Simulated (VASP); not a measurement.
# ZrO2 (P4_2/nmc) in VASP: further runs, part 2 of 2

VASP 6.6.1.

## (4) Electric field gradients, PBEsol (zz strain of +3 %)

Contents of INCAR:

```
SYSTEM = ZrO2
ALGO     = Normal         ! electronic algorithm
EDIFF    = 1E-8           ! SCF threshold, eV
ENCUT    = 520            ! plane-wave cutoff, eV
GGA      = PS             ! functional
GGA_COMPAT= .FALSE.      
ISIF     = 2              ! what is computed and relaxed
ISMEAR   = -1             ! smearing method
LASPH    = .TRUE.         ! aspherical terms in the spheres
LCHARG   = .FALSE.        ! write CHGCAR
LEFG     = .TRUE.       
LREAL    = .FALSE.        ! projectors in reciprocal space
LWAVE    = .FALSE.        ! write WAVECAR
NBANDS   = 33             ! bands
NELM     = 120            ! most SCF steps
PREC     = Accurate       ! precision mode
SIGMA    = 0.01           ! smearing width, eV
```

Contents of KPOINTS:

```
k-points
0
G
  6 6 4
  0 0 0
```

Contents of POSCAR:

```
ZrO2
1.0
    3.5961000000      0.0000000000      0.0000000000
    0.0000000000      3.5961000000      0.0000000000
    0.0000000000      0.0000000000      5.3323100000
Zr O
2 4
Direct
    0.0000000000      0.0000000000      0.0000000000
    0.5000000000      0.5000000000      0.5000000000
    0.0000000000      0.5000000000      0.2030000000
    0.0000000000      0.5000000000      0.7030000000
    0.5000000000      0.0000000000      0.2970000000
    0.5000000000      0.0000000000      0.7970000000
```

Potentials or basis: VASP PAW PBE potentials, release 64 (Zr_sv, O).

Started as:

```console
$ cat potpaw_PBE.64/Zr_sv/POTCAR potpaw_PBE.64/O/POTCAR > POTCAR
$ mpirun -np 1 vasp_std > vasp.out
```

OUTCAR:

```text
SYSTEM = ZrO2
   EDIFF = 1E-8
   ENCUT = 520
   GGA = PS
   ISIF = 2
   ISMEAR = -1
   LASPH = .TRUE.
   LREAL = .FALSE.
   NELM = 120
   PREC = Accurate

 ion  position               nearest neighbor table
   1  0.000  0.000  0.000-   3 2.10   6 2.10   3 2.10   6 2.10   5 2.40   4 2.40   5 2.40   4 2.40
                             2 3.68   2 3.68   2 3.68   2 3.68   2 3.68   2 3.68   2 3.68   2 3.68
   2  0.500  0.500  0.500-   4 2.10   5 2.10   5 2.10   4 2.10   3 2.40   6 2.40   3 2.40   6 2.40
                             1 3.68   1 3.68   1 3.68   1 3.68   1 3.68   1 3.68   1 3.68   1 3.68
   3  0.000  0.500  0.203-   1 2.10   1 2.10   2 2.40   2 2.40
   4  0.000  0.500  0.703-   2 2.10   2 2.10   1 2.40   1 2.40
   5  0.500  0.000  0.297-   2 2.10   2 2.10   1 2.40   1 2.40
   6  0.500  0.000  0.797-   1 2.10   1 2.10   2 2.40   2 2.40

  LATTYP: Found a simple tetragonal cell.
 ALAT       =     3.5961000000
 C/A-ratio  =     1.4828035928

  Lattice vectors:

 A1 = (   3.5961000000,   0.0000000000,   0.0000000000)
 A2 = (   0.0000000000,   3.5961000000,   0.0000000000)
 A3 = (   0.0000000000,   0.0000000000,   5.3323100000)

Analysis of symmetry for initial positions (statically):
=====================================================================
 Subroutine PRICEL returns:
 Original cell was already a primitive cell.

 Routine SETGRP: Setting up the symmetry group for a
 simple tetragonal supercell.

 Subroutine GETGRP returns: Found 16 space group operations
 (whereof  8 operations were pure point group operations)
 out of a pool of 16 trial point group operations.

The static configuration has the point symmetry D_2d.
 The point group associated with its full space group is D_4h.

Analysis of symmetry for dynamics (positions and initial velocities):
[... 1049 lines left out ...]
  external PRESSURE =     -77.1956143 kB  Pullay stress =       0.0000000 kB

 VOLUME and BASIS-vectors are now :
 -----------------------------------------------------------------------------
  energy-cutoff  :      520.00
  volume of cell :       68.96
      direct lattice vectors                 reciprocal lattice vectors
     3.596100000  0.000000000  0.000000000     0.278079030  0.000000000  0.000000000
     0.000000000  3.596100000  0.000000000     0.000000000  0.278079030  0.000000000
     0.000000000  0.000000000  5.332310000     0.000000000  0.000000000  0.187535983

 POSITION                                       TOTAL-FORCE (eV/Angst)
 -----------------------------------------------------------------------------------
      0.00000      0.00000      0.00000         0.000000      0.000000      0.000000
      1.79805      1.79805      2.66615         0.000000      0.000000      0.000000
      0.00000      1.79805      1.08246         0.000000     -0.000000     -0.277267
      0.00000      1.79805      3.74861         0.000000     -0.000000     -0.277267
      1.79805      0.00000      1.58370         0.000000     -0.000000      0.277267
      1.79805      0.00000      4.24985        -0.000000     -0.000000      0.277267
 -----------------------------------------------------------------------------------
    total drift:                                0.000000      0.000000      0.000000

  FREE ENERGIE OF THE ION-ELECTRON SYSTEM (eV)
  ---------------------------------------------------
  free  energy   TOTEN  =       -59.8850696562 eV

  energy  without entropy=      -59.8850696562  energy(sigma->0) =      -59.88506966

 Electric field gradients (V/A^2)
---------------------------------------------------------------------
 ion       V_xx      V_yy      V_zz      V_xy      V_xz      V_yz
---------------------------------------------------------------------
   1     -17.495   -17.495    34.991    -0.000    -0.000    -0.000
   2     -17.495   -17.495    34.991    -0.000    -0.000    -0.000
   3       5.517    -9.093     3.577     0.000    -0.000    -0.000
   4      -9.093     5.517     3.577     0.000    -0.000     0.000
   5       5.517    -9.093     3.577    -0.000    -0.000    -0.000
   6      -9.093     5.517     3.577    -0.000     0.000     0.000
---------------------------------------------------------------------

 Electric field gradients after diagonalization (V/A^2)
 (convention: |V_zz| > |V_xx| > |V_yy|)
----------------------------------------------------------------------
 ion       V_xx      V_yy      V_zz     asymmetry (V_yy - V_xx)/ V_zz
----------------------------------------------------------------------
   1     -17.495   -17.495    34.991       0.000
   2     -17.495   -17.495    34.991       0.000
   3       5.517     3.577    -9.093       0.213
   4       5.517     3.577    -9.093       0.213
   5       5.517     3.577    -9.093       0.213
   6       5.517     3.577    -9.093       0.213
----------------------------------------------------------------------

           NMR quadrupolar parameters

 Cq : quadrupolar parameter    Cq=e*Q*V_zz/h
 eta: asymmetry parameters     (V_yy - V_xx)/ V_zz
 Q  : nuclear electric quadrupole moment in mb (millibarn)
----------------------------------------------------------------------
 ion       Cq(MHz)       eta       Q (mb)
----------------------------------------------------------------------
   1       0.085       0.000       1.000
   2       0.085       0.000       1.000
   3      -0.022       0.213       1.000
   4      -0.022       0.213       1.000
   5      -0.022       0.213       1.000
   6      -0.022       0.213       1.000
----------------------------------------------------------------------
```

stdout:

```text
POSCAR found type information on POSCAR ZrO
 POSCAR found :  2 types and       6 ions
 scaLAPACK will be used
 -----------------------------------------------------------------------------
|                                                                             |
|                                                                             |
|     You enforced a specific xc type in the INCAR file but a different       |
|     I HOPE YOU KNOW WHAT YOU ARE DOING!                                     |
|                                                                             |
 -----------------------------------------------------------------------------

 LDA part: xc-table for (Slater+PW92), standard interpolation
 POSCAR, INCAR and KPOINTS ok, starting setup
 FFT: planning ... GRIDC
 FFT: planning ... GRID_SOFT
 FFT: planning ... GRID
 WAVECAR not read
 entering main loop
ion   1

ion   2

ion   3

ion   4

ion   5

ion   6
```

Wall time 2.1 min (1 thread of Intel Xeon 8259CL, shared host); peak memory 0.21 GiB.

What came out:

```
Free energy                             : -59.8851 eV
Pressure                                : -7.7 GPa
Largest force                           : 0.277 eV/Å
Band gap on the k mesh                  : 3.92 eV (least direct gap 3.99 eV)
Largest electric field gradient by atom : Zr +35.0; O -9.1 V/Å²
```

Forces on the atoms (eV/Å):
```
Zr   0.000  0.000  0.000
Zr   0.000  0.000  0.000
O    0.000  0.000 -0.277
O    0.000  0.000 -0.277
O    0.000  0.000  0.277
O    0.000  0.000  0.277
```

Stress tensor (GPa, compression positive):
```
 -4.98   0.00   0.00
  0.00  -4.98   0.00
  0.00   0.00 -13.20
```

Electric field gradients, principal values (V/Å²):
```csv
atom,least,middle,greatest (by size)
1 Zr,-17.495,-17.495,34.991
2 Zr,-17.495,-17.495,34.991
3 O,3.577,5.517,-9.093
4 O,3.577,5.517,-9.093
5 O,3.577,5.517,-9.093
6 O,3.577,5.517,-9.093
```

Caveat: the cell differs from its parent crystal (zz strain of +3 %); the stress differs along the axes, from -13 to -5 GPa; without QUAD_EFG the Cq values of the log hold for a quadrupole moment of 1 mb, not for the nuclei; the PAW data sets were made with another functional, which shifts forces and pressure a little. A k mesh can miss the band edges.

## (5) Summary

| cell | gap on the mesh (eV) | pressure (GPa) | largest force (eV/Å) |
| --- | --- | --- | --- |
| a = 3.560, b = 3.560, c = 5.177 Å, 6 atoms | 4.06 | 3.7 | 0.04 |
| a = 3.596, b = 3.596, c = 5.229 Å, 6 atoms | 3.96 | -3.7 | 0.11 |
| a = 3.596, b = 3.596, c = 5.332 Å, 6 atoms | 3.92 | -7.7 | 0.28 |

Alike in all rows: task electric field gradients; level PBEsol; potentials or basis VASP PAW PBE potentials, release 64 (Zr_sv, O); no spin polarisation; k mesh 6 × 6 × 4; cutoff (eV) 520; smearing fermi-dirac 0.01 eV.

Caveats: the PAW data sets were made with another functional, which shifts forces and pressure a little; the cell stands under pressure (at least some runs); the cell stands under tension (at least some runs); the stress differs along the axes, from -13 to -5 GPa (at least some runs).

Total energies depend on the potentials used, so only differences within one code and one set of settings carry meaning.
